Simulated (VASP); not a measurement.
A run of VASP 6.6.1:

INCAR

```
PREC     = Accurate       # precision mode
ENCUT    = 600            # plane-wave cutoff, eV
EDIFF    = 1E-6           # SCF threshold, eV
ISMEAR   = 0              # smearing method
SIGMA    = 0.02           # smearing width, eV
LREAL    = F              # projectors in reciprocal space
LASPH    = T              # aspherical terms in the spheres
NELM     = 200            # most SCF steps
ALGO     = Normal         # electronic algorithm
ISIF     = 2              # what is computed and relaxed
LWAVE    = F              # write WAVECAR
LCHARG   = T              # write CHGCAR
MAGMOM   = 0 0 0 0 0 0    # initial moments
LORBIT   = 11             # projections on sites
LSORBIT  = T              # spin-orbit coupling
GGA_COMPAT= F            
LORBMOM  = T            
GGA      = PE             # functional
LVHAR    = T            
NBANDS   = 28             # bands
```

File KPOINTS:

```
Automatic mesh
0
Gamma
  8 8 8
```

File POSCAR:

```
SrO
1.0
    0.0000000000      2.5973742693      2.5973742693
    2.5973742693      0.0000000000      2.5973742693
    2.5973742693      2.5973742693      0.0000000000
Sr O
1 1
Direct
    0.0000000000      0.0000000000      0.0000000000
    0.5000000000      0.5000000000      0.5000000000
```

Potentials or basis: VASP PAW PBE potentials, release 64 (Sr_sv, O).

The run is started by

```bash
$ cat potpaw_PBE.64/Sr_sv/POTCAR potpaw_PBE.64/O/POTCAR > POTCAR
$ mpirun -np 1 vasp_ncl > vasp.out
```

Hardware: 1 thread of Intel Xeon 8481C (shared host).

Question: Estimate the wall time of this run.

Answer: Wall time 59 s on 1 thread of Intel Xeon 8481C, on a shared host, peak memory 0.3 GiB. Counts: scf iterations 14, k points 29.
